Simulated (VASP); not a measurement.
# CdSiP2 (I-42d) in VASP: notebook

CdSiP2 is run at these levels: r2SCAN, PBE; tasks: single point, relaxation of cell and atoms.

All numbers are computed with VASP 6.6.1; they aren't measurements. Logs are shortened: lines on timing, memory, paths and dates and some standing lists are left out, and cuts for length are marked.

## Step 1: The cell of the first run

It takes space group I-42d (No. 122, tetragonal). The conventional cell has a = 5.694 Å, b = 5.694 Å, c = 10.484 Å, α = 90.00°, β = 90.00°, γ = 90.00°. Within 3.4 Å of Cd (site symmetry -4) lie 4 P at 2.57 Å. Within 3.0 Å of P (site symmetry 2) lie 2 Si at 2.26 Å and 2 Cd at 2.57 Å. Within 3.0 Å of Si (site symmetry -4) lie 4 P at 2.26 Å.

## Step 2: Single point, r2SCAN

POSCAR

```
CdSiP2
1.0
   -2.8468453812      2.8468453812      5.2420756378
    2.8468453812     -2.8468453812      5.2420756378
    2.8468453812      2.8468453812     -5.2420756378
Cd P Si
2 4 2
Direct
    0.0000000000      0.0000000000      0.0000000000
    0.7500000000      0.2500000000      0.5000000000
    0.3750000000      0.4211589736      0.5461589736
    0.1711589736      0.6250000000      0.0461589736
    0.8750000000      0.8288410264      0.4538410264
    0.5788410264      0.1250000000     -0.0461589736
    0.5000000000      0.5000000000      0.0000000000
    0.2500000000      0.7500000000      0.5000000000
```

INCAR.step1

```
SYSTEM = CdSiP2
  ALGO = Normal
  EDIFF = 1E-5
  ENCUT = 550
  GGA = PE
  GGA_COMPAT = .False.
  ISMEAR = 0
  LASPH = .True.
  LCHARG = .False.
  LREAL = .False.
  LWAVE = .True.
  NBANDS = 36
  NELM = 120
  PREC = Accurate
  SIGMA = 0.01
```

INCAR.step2

```
SYSTEM = CdSiP2
  ALGO = Normal
  EDIFF = 1E-6
  ENCUT = 550
  GGA_COMPAT = .False.
  ISIF = 2
  ISMEAR = 0
  ISTART = 1
  LASPH = .True.
  LCHARG = .True.
  LELF = .True.
  LMIXTAU = .True.
  LREAL = .False.
  LVHAR = .True.
  LWAVE = .False.
  METAGGA = R2SCAN
  NBANDS = 36
  NELM = 120
  PREC = Accurate
  SIGMA = 0.01
```

KPOINTS

```
k-points
0
Gamma
  6 6 6
  0 0 0
```

Potentials or basis: VASP PAW PBE potentials, release 64 (Cd, P, Si).

Command:

```bash
$ cat potpaw_PBE.64/Cd/POTCAR potpaw_PBE.64/P/POTCAR potpaw_PBE.64/Si/POTCAR > POTCAR
$ cp INCAR.step1 INCAR
$ mpirun -np 1 vasp_std > vasp.out
$ cp INCAR.step2 INCAR
$ mpirun -np 1 vasp_std > vasp.out
```

OUTCAR:

```text
SYSTEM = CdSiP2
   EDIFF = 1E-6
   ENCUT = 550
   ISIF = 2
   ISMEAR = 0
   ISTART = 1
   LASPH = .True.
   LREAL = .False.
   METAGGA = R2SCAN
   NELM = 120
   PREC = Accurate

 ion  position               nearest neighbor table
   1  0.000  0.000  0.000-   5 2.57   4 2.57   6 2.57   3 2.57
   2  0.750  0.250  0.500-   6 2.57   3 2.57   5 2.57   4 2.57
   3  0.375  0.421  0.546-   7 2.26   8 2.26   2 2.57   1 2.57
   4  0.171  0.625  0.046-   7 2.26   8 2.26   1 2.57   2 2.57
   5  0.875  0.829  0.454-   7 2.26   8 2.26   1 2.57   2 2.57
   6  0.579  0.125  0.954-   7 2.26   8 2.26   2 2.57   1 2.57
   7  0.500  0.500  0.000-   3 2.26   4 2.26   5 2.26   6 2.26
   8  0.250  0.750  0.500-   3 2.26   4 2.26   5 2.26   6 2.26

  LATTYP: Found a body centered tetragonal cell.
 ALAT       =     5.6936907624
 C/A-ratio  =     1.8413629600

  Lattice vectors:

 A1 = (  -2.8468453812,   2.8468453812,   5.2420756378)
 A2 = (   2.8468453812,  -2.8468453812,   5.2420756378)
 A3 = (   2.8468453812,   2.8468453812,  -5.2420756378)

Analysis of symmetry for initial positions (statically):
=====================================================================
 Subroutine PRICEL returns:
 Original cell was already a primitive cell.

 Routine SETGRP: Setting up the symmetry group for a
 body centered tetragonal supercell.

 Subroutine GETGRP returns: Found  8 space group operations
 (whereof  4 operations were pure point group operations)
 out of a pool of 16 trial point group operations.

The static configuration has the point symmetry S_4 .
 The point group associated with its full space group is D_2d.

Analysis of symmetry for dynamics (positions and initial velocities):
=====================================================================
 Subroutine PRICEL returns:
 Original cell was already a primitive cell.

 Routine SETGRP: Setting up the symmetry group for a
 body centered tetragonal supercell.

 Subroutine GETGRP returns: Found  8 space group operations
 (whereof  4 operations were pure point group operations)
 out of a pool of 16 trial point group operations.

The dynamic configuration has the point symmetry S_4 .
 The point group associated with its full space group is D_2d.

 Subroutine INISYM returns: Found  8 space group operations
 (whereof  4 operations are pure point group operations),
 and found     1 'primitive' translations

[... 109 lines left out ...]
   NSW    =      0    number of steps for IOM
   IBRION =     -1    ionic relax: 0-MD 1-quasi-New 2-CG
   NFREE  =      0    steps in history (QN), initial steepest desc. (CG)
   ISIF   =      2    stress and relaxation
   ISYM   =      2    0-nonsym 1-usesym 2-fastsym
   POTIM  = 0.5000    time-step for ionic-motion
   TEBEG  =    0.0;   TEEND  =   0.0 temperature during run
   PSTRESS=    0.0 pullay stress
   NELECT =      52.0000    total number of electrons
   NUPDOWN=      -1.0000    fix difference up-down
   EMIN   =  10.00;   EMAX   =-10.00  energy-range for DOS
   EFERMI =   0.00;   METHOD = LEGACY
   ISMEAR =     0;   SIGMA  =   0.01  broadening in eV -4-tet -1-fermi 0-gaus
   EFERMI_NEDOS =   21; number of points for ismear=-14 and -15
   IALGO  =     38    algorithm
   IMIX   =      4    mixing-type and parameters
     AMIX     =   0.40;   BMIX     =  1.00
     AMIX_MAG =   1.60;   BMIX_MAG =  1.00
  volume/ion in A,a.u.               =      21.24       143.35
  Fermi-wavevector in a.u.,A,eV,Ry     =   1.103178  2.084704 16.558314  1.217002
  Thomas-Fermi vector in A             =   2.239632
   LORBIT       =      0    0 simple, 1 ext, 2 COOP (PROOUT), +10 PAW based schemes
   METAGGA = R2SCAN    functional components
   LHFCALC =     F    Hartree Fock is set to
   AEXX    =    0.0000 exact exchange contribution
   IVDW    =     0    specifies the selected vdW correction
   LEPSILON=     F    determine dielectric tensor
   LRPA    =     F    only Hartree local field effects (RPA)
 non-spin polarized calculation
 Gauss-broadening in eV      SIGMA  =   0.01
  energy-cutoff  :      550.00
  volume of cell :      169.94
 maximum number of plane-waves:      5004
 NGX is ok and might be reduce to    54
   NGX = 25   NGY = 25   NGZ = 25

 number of electron      52.0000002 magnetization

 Free energy of the ion-electron system (eV)
  ---------------------------------------------------
  ext. energy  EPLUGINS =         0.00000000
  ---------------------------------------------------
  free energy    TOTEN  =       -95.93631928 eV

  energy without entropy =      -95.93631928  energy(sigma->0) =      -95.93631928

 E-fermi :   3.9194     XC(G=0): -10.1355

 val. band max:        3.8388942420   @ k =   0.0000   0.0000   0.0000
 cond. band min:       5.4502014680   @ k =   0.0000   0.0000   0.0000
 fundamental gap:      1.6113072260
 Fermi energy:         3.9194370446

 k-point     1 :       0.0000    0.0000    0.0000
  band No.  band energies     occupation
      1      -9.4022      2.00000
      2      -6.7776      2.00000
      3      -6.7671      2.00000
      4      -6.7671      2.00000
      5      -5.2137      2.00000
      6      -4.5768      2.00000
[... 925 lines left out ...]
     35       8.9593      0.00000
     36       9.8005      0.00000

 [... further k-points ...]

------------------------ aborting loop because EDIFF is reached ----------------------------------------

  FORCE on cell =-STRESS in cart. coord.  units (eV):
  Direction    XX          YY          ZZ          XY          YZ          ZX
  --------------------------------------------------------------------------------------
  -------------------------------------------------------------------------------------
  Total       -0.0925281     -0.0925281     -0.1014388      0.0000000      0.0000000      0.0000000
  in kB       -0.8723548     -0.8723548     -0.9563649      0.0000000      0.0000000      0.0000000
  external PRESSURE =      -0.9003582 kB  Pullay stress =       0.0000000 kB

 VOLUME and BASIS-vectors are now :
 -----------------------------------------------------------------------------
  energy-cutoff  :      550.00
  volume of cell :      169.94
      direct lattice vectors                 reciprocal lattice vectors
    -2.846845381  2.846845381  5.242075638     0.000000000  0.175633002  0.095382065
     2.846845381 -2.846845381  5.242075638     0.175633002  0.000000000  0.095382065
     2.846845381  2.846845381 -5.242075638     0.175633002  0.175633002  0.000000000

 POSITION                                       TOTAL-FORCE (eV/Angst)
 -----------------------------------------------------------------------------------
      0.00000      0.00000      0.00000        -0.000000      0.000000      0.000000
     -0.00000      2.84685      2.62104        -0.000000      0.000000      0.000000
      1.68624      1.42342      1.31052         0.057353     -0.000000      0.000000
      1.42342     -1.16061      3.93156        -0.000000      0.057353      0.000000
      1.16061      1.42342      6.55259        -0.057353      0.000000     -0.000000
      1.42342      4.00745     -1.31052        -0.000000     -0.057353     -0.000000
      0.00000      0.00000      5.24208        -0.000000      0.000000     -0.000000
      2.84685     -0.00000      2.62104        -0.000000      0.000000     -0.000000
 -----------------------------------------------------------------------------------
    total drift:                                0.000000      0.000000     -0.000000

  FREE ENERGIE OF THE ION-ELECTRON SYSTEM (eV)
  ---------------------------------------------------
  free  energy   TOTEN  =       -95.9363192789 eV

  energy  without entropy=      -95.9363192789  energy(sigma->0) =      -95.93631928
```

OUTCAR.step1:

```text
SYSTEM = CdSiP2
   EDIFF = 1E-5
   ENCUT = 550
   GGA = PE
   ISMEAR = 0
[... 1184 lines left out ...]
      1.16061      1.42342      6.55259         0.019617     -0.000000     -0.000000
      1.42342      4.00745     -1.31052         0.000000      0.019617     -0.000000
      0.00000      0.00000      5.24208         0.000000     -0.000000     -0.000000
      2.84685     -0.00000      2.62104        -0.000000     -0.000000     -0.000000
 -----------------------------------------------------------------------------------
    total drift:                                0.000000      0.000000      0.000000

  FREE ENERGIE OF THE ION-ELECTRON SYSTEM (eV)
  ---------------------------------------------------
  free  energy   TOTEN  =       -35.5694528847 eV

  energy  without entropy=      -35.5694528847  energy(sigma->0) =      -35.56945288
```

Wall time 27 min (1 thread of Oxide Virtual Turin-like, shared host); peak memory 0.51 GiB.

What came out:

- Free energy: -95.9363 eV
- Pressure: -0.1 GPa
- Largest force: 0.057 eV/Å
- Band gap on the k mesh: 1.61 eV

Forces on the atoms (eV/Å):
```
Cd   0.000  0.000  0.000
Cd   0.000  0.000  0.000
P    0.057  0.000  0.000
P    0.000  0.057  0.000
P   -0.057  0.000  0.000
P    0.000 -0.057  0.000
Si   0.000  0.000  0.000
Si   0.000  0.000  0.000
```

Caveat: the PAW data sets were made with another functional, which shifts forces and pressure a little. A k mesh can miss the band edges.

## Step 3: Relaxation of cell and atoms, PBE

This run uses another cell than the first one, of 18.96 Å³/atom.

INCAR

```
ALGO = Normal ; EDIFF = 1E-7
EDIFFG = -0.005 ; ENCUT = 500
GGA = PE ; GGA_COMPAT = False
IBRION = 2 ; ISIF = 3
ISMEAR = -1 ; LASPH = True
LCHARG = False ; LREAL = False
LWAVE = False ; NELM = 120
NELMIN = 4 ; NSW = 80
PREC = Accurate ; SIGMA = 0.02
```

KPOINTS

```
k-points
0
Gamma
  6 6 6
```

POSCAR

```
CdSiP2
1.0
   -2.6667231584      2.6667231584      5.3334463167
    2.6667231584     -2.6667231584      5.3334463167
    2.6667231584      2.6667231584     -5.3334463167
Cd P Si
2 4 2
Direct
    0.0000000000      0.0000000000      0.0000000000
    0.7500000000      0.2500000000      0.5000000000
    0.3750000000      0.3750000000      0.5000000000
    0.1250000000      0.6250000000      0.0000000000
    0.8750000000      0.8750000000      0.5000000000
    0.6250000000      0.1250000000      0.0000000000
    0.5000000000      0.5000000000      0.0000000000
    0.2500000000      0.7500000000      0.5000000000
```

Potentials or basis: VASP PAW PBE potentials, release 64 (Cd, P, Si).

Command:

```bash
$ cat potpaw_PBE.64/Cd/POTCAR potpaw_PBE.64/P/POTCAR potpaw_PBE.64/Si/POTCAR > POTCAR
$ mpirun -np 1 vasp_std > vasp.out
```

OUTCAR:

```text
EDIFF = 1E-7
   EDIFFG = -0.005
   ENCUT = 500
   GGA = PE
   IBRION = 2
   ISIF = 3
   ISMEAR = -1
   LASPH = True
   LREAL = False
   NELM = 120
   NELMIN = 4
   NSW = 80
   PREC = Accurate

 ion  position               nearest neighbor table
   1  0.000  0.000  0.000-   3 2.31   4 2.31   6 2.31   5 2.31   2 3.77   2 3.77   2 3.77   2 3.77

   2  0.750  0.250  0.500-   3 2.31   4 2.31   5 2.31   6 2.31   1 3.77   1 3.77   1 3.77   1 3.77

   3  0.375  0.375  0.500-   2 2.31   7 2.31   8 2.31   1 2.31
   4  0.125  0.625  0.000-   1 2.31   7 2.31   8 2.31   2 2.31
   5  0.875  0.875  0.500-   1 2.31   2 2.31   8 2.31   7 2.31
   6  0.625  0.125  0.000-   1 2.31   2 2.31   7 2.31   8 2.31
   7  0.500  0.500  0.000-   4 2.31   5 2.31   6 2.31   3 2.31
   8  0.250  0.750  0.500-   3 2.31   5 2.31   6 2.31   4 2.31

  LATTYP: Found a body centered tetragonal cell.
 ALAT       =     5.3334463168
 C/A-ratio  =     2.0000000000

[... 1142 lines left out ...]

[... ionic steps 4 to 11 ...]

--------------------------------------- Ionic step       12  -------------------------------------------

 number of electron      52.0000009 magnetization

------------------------ aborting loop because EDIFF is reached ----------------------------------------
[... 79 lines left out ...]
--------------------------------------- Ionic step       14  -------------------------------------------

 number of electron      52.0000009 magnetization

 Free energy of the ion-electron system (eV)
  ---------------------------------------------------
  ext. energy  EPLUGINS =         0.00000000
  ---------------------------------------------------
  free energy    TOTEN  =       -35.58018649 eV

  energy without entropy =      -35.58018649  energy(sigma->0) =      -35.58018649

 E-fermi :   4.2187     XC(G=0):  -9.5229

 val. band max:        3.8045512394   @ k =   0.0000   0.0000   0.0000
 cond. band min:       5.2305832429   @ k =   0.0000   0.0000   0.0000
 fundamental gap:      1.4260320034
 Fermi energy:         4.2187340550

 k-point     1 :       0.0000    0.0000    0.0000
  band No.  band energies     occupation
      1      -8.7239      2.00000
      2      -6.2863      2.00000
      3      -6.2705      2.00000
      4      -6.2705      2.00000
      5      -4.8255      2.00000
      6      -4.2659      2.00000
[... 842 lines left out ...]
  FREE ENERGIE OF THE ION-ELECTRON SYSTEM (eV)
  ---------------------------------------------------
  free  energy   TOTEN  =       -35.5801864855 eV

  energy  without entropy=      -35.5801864855  energy(sigma->0) =      -35.58018649

 reached required accuracy - stopping structural energy minimisation
```

CONTCAR:

```text
CdSiP2
   1.00000000000000
    -2.8628006506396657    2.8628006506396657    5.2899312611876272
     2.8628006506396657   -2.8628006506396657    5.2899312611876272
     2.8628006506396657    2.8628006506396657   -5.2899312611876272
  Cd              P               Si
     2     4     2
Direct
     0.0000000000000000    0.0000000000000000    0.0000000000000000
     0.7500000000000000    0.2500000000000000    0.5000000000000000
     0.3750000000000000    0.4212572184450352    0.5462572184450353
     0.1712572184450352    0.6250000000000000    0.0462572184450352
     0.8750000000000000    0.8287427815549647    0.4537427815549648
     0.5787427815549647    0.1250000000000000    0.9537427815549647
     0.5000000000000000    0.5000000000000000    0.0000000000000000
     0.2500000000000000    0.7500000000000000    0.5000000000000000

  0.00000000E+00  0.00000000E+00  0.00000000E+00
  0.00000000E+00  0.00000000E+00  0.00000000E+00
  0.00000000E+00  0.00000000E+00  0.00000000E+00
  0.00000000E+00  0.00000000E+00  0.00000000E+00
  0.00000000E+00  0.00000000E+00  0.00000000E+00
  0.00000000E+00  0.00000000E+00  0.00000000E+00
  0.00000000E+00  0.00000000E+00  0.00000000E+00
  0.00000000E+00  0.00000000E+00  0.00000000E+00
```

Wall time 24 min (1 thread of Oxide Virtual Turin-like, shared host); peak memory 0.38 GiB.

Results:

```yaml
Free_energy: -35.5802 eV
Relaxed_volume: 21.68 Å³/atom
Relaxed_cell: a = 6.661 Å, b = 6.661 Å, c = 6.661 Å, α = 129.10°, β = 129.10°, γ = 74.86°
Space_group_after_relaxing_to_0.1_Å: I-42d (No. 122)
Energy_gained_by_relaxing: 316.5 meV/atom
Ionic_steps: 14
Pressure_after_relaxing: 0.0 GPa
Band_gap_on_the_k_mesh: 1.43 eV
```

The path:
```csv
step,energy change (eV),largest force (eV/Å),pressure (GPa),volume (Å³)
1,0.0000,3.5215,15.67,151.71
2,-1.7554,0.7072,-7.08,196.19
3,-2.0256,1.2485,-3.12,181.90
4,-2.4085,0.5704,-1.02,175.67
5,-2.4924,0.0284,0.92,171.45
6,-2.5192,0.0617,-0.14,173.90
7,-2.5213,0.0936,-0.52,174.83
8,-2.5302,0.0770,-0.03,173.61
9,-2.5309,0.0707,0.16,173.14
10,-2.5318,0.0151,-0.10,173.65
11,-2.5318,0.0192,-0.08,173.61
12,-2.5319,0.0023,0.02,173.36
13,-2.5319,0.0033,0.02,173.38
14,-2.5320,0.0007,0.00,173.42
```

Final structure:
```
Cd P Si
1.0
    -2.86280    2.86280    5.28993
     2.86280   -2.86280    5.28993
     2.86280    2.86280   -5.28993
Cd P Si
2 4 2
Direct
  0.00000 0.00000 0.00000
  0.75000 0.25000 0.50000
  0.37500 0.42126 0.54626
  0.17126 0.62500 0.04626
  0.87500 0.82874 0.45374
  0.57874 0.12500 0.95374
  0.50000 0.50000 0.00000
  0.25000 0.75000 0.50000
```

Levels at points of the mesh, in eV from the valence-band top:
| k point | band 24 | band 25 | band 26 | band 27 | band 28 | band 29 |
| --- | --- | --- | --- | --- | --- | --- |
| (0.00, 0.00, 0.00) | -0.25 | -0.25 | 0.00 | 1.43 | 1.79 | 2.01 |
| (0.50, 0.00, 0.00) | -1.52 | -0.86 | -0.48 | 2.46 | 2.73 | 2.96 |
| (0.50, 0.50, 0.00) | -0.86 | -0.42 | -0.42 | 1.83 | 1.83 | 2.96 |
| (0.50, 0.50, 0.50) | -1.82 | -0.70 | -0.70 | 1.99 | 1.99 | 2.04 |

A k mesh can miss the band edges.
